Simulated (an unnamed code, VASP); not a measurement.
SiW3: VASP beside the unnamed code

```
CELL_PARAMETERS angstrom
-2.66886 2.66886 2.60377
2.66886 -2.66886 2.60377
2.66886 2.66886 -2.60377
ATOMIC_POSITIONS crystal
Si 0.00000 0.00000 0.00000
W 0.50000 0.50000 0.00000
W 0.50000 0.00000 0.50000
W 0.00000 0.50000 0.50000
```

Change from the starting cell: strain +0.025 along x and y, +0.000 along z, atoms carried along.

Alike in both runs: task single point; functional PBE; k mesh 14 × 14 × 14; occupations gaussian, width 0.15 eV; no spin polarisation.

```csv
,VASP,unnamed code
version,VASP 6.6.1,unnamed code
potentials or method,"VASP PAW PBE potentials, release 64 (Si, W_sv)","scalar-relativistic, plane waves, PAW"
plane-wave cutoff (eV),520,420
valence electrons in the cell,46,46
```

|  | VASP | unnamed code | unnamed code less VASP |
| --- | --- | --- | --- |
| gap on the k mesh at the Fermi level (eV) | none | none | - |
| pressure (GPa) | -8.0 | -8.2 | -0.24 |
| traceless stress, the component that is largest in VASP (GPa) | 4.22 | 4.14 | -0.078 |

A gap of «none» marks a metal or a gap that the smearing closes.

Neither program's run includes spin-orbit coupling.

Cost of the runs:

|  | VASP | unnamed code |
| --- | --- | --- |
| wall time | not given | 8.9 s |
| run on | 1 core | 2 threads |
| processor | AMD EPYC 9R45 (Zen 5) | Arm Neoverse V2 |
| launch command | `mpirun -np 1 vasp_std > vasp.out` | `dft run input.yaml --threads 2 --pin off --max-ram 5120MiB --backend cpu --events-out ev --progress --plain --runs-dir out` |

Each time is that of a single run on a host shared with other jobs, which can slow it. A time includes anything else that the run computed. The unnamed code was a development build.
